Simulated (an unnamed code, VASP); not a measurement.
Os in VASP and in the unnamed code

File INCAR:

```
SYSTEM = Os
ALGO = Normal ; EDIFF = 1E-6
ENCUT = 520 ; GGA = PE
ISIF = 2 ; ISMEAR = 0
LASPH = .True. ; LCHARG = .True.
LELF = .True. ; LREAL = .False.
LVHAR = .True. ; LWAVE = .False.
NBANDS = 19 ; NELM = 100
PREC = Accurate ; SIGMA = 0.1
```

The input KPOINTS:

```
k-points
0
Gamma
  9 9 9
  0 0 0
```

The input POSCAR:

```
Os
1.0
    1.4327910480      0.8272222972      6.9245892307
   -1.4327910480      0.8272222972      6.9245892307
    0.0000000000     -1.6544445945      6.9245892307
Os
3
Direct
    0.0000000000      0.0000000000      0.0000000000
    0.2222200000      0.2222200000      0.2222200000
    0.7777800000      0.7777800000      0.7777800000
```

Input for the unnamed code:

```yaml
crystal:
  lattice:
    - [1.432791048, 0.8272222972, 6.9245892307]
    - [-1.432791048, 0.8272222972, 6.9245892307]
    - [0.0, -1.6544445945, 6.9245892307]
  atoms:
    - { symbol: Os, position: [0.0, 0.0, 0.0] }
    - { symbol: Os, position: [0.22222, 0.22222, 0.22222] }
    - { symbol: Os, position: [0.77778, 0.77778, 0.77778] }
basis:
  ecutwfc: 420
kpoints:
  mp_grid: { grid: [9, 9, 9] }
hamiltonian:
  xc: pbe
scf:
  occupations: { method: gaussian, width: 0.1 }
  lower_state_search: "off"
output:
  forces: true
  stress: true
  eigenvalues: true
```

Alike in both runs: task single point; functional PBE; k mesh 9 × 9 × 9; occupations gaussian, width 0.1 eV; no spin polarisation.

|  | VASP | unnamed code |
| --- | --- | --- |
| version | VASP 6.6.1 | unnamed code |
| potentials or method | VASP PAW PBE potentials, release 64 (Os) | scalar-relativistic, plane waves, PAW |
| plane-wave cutoff (eV) | 520 | 420 |
| valence electrons in the cell | 24 | 48 |

VASP gave:

```
gap on the k mesh at the Fermi level (eV) : none
rms of the force components (eV/Å)        : 0.291
```

What did the unnamed code give for the same quantities?

gap on the k mesh at the Fermi level (eV): none; rms of the force components (eV/Å): 0.293.

Atom by atom the forces differ by 0.002 eV/Å (rms over components). A gap of «none» marks a metal or a gap that the smearing closes. VASP's potentials hold 24 valence electrons a cell and the unnamed code's 48, so a difference there can come from the potentials and not from the codes.

Spin-orbit coupling is off throughout.
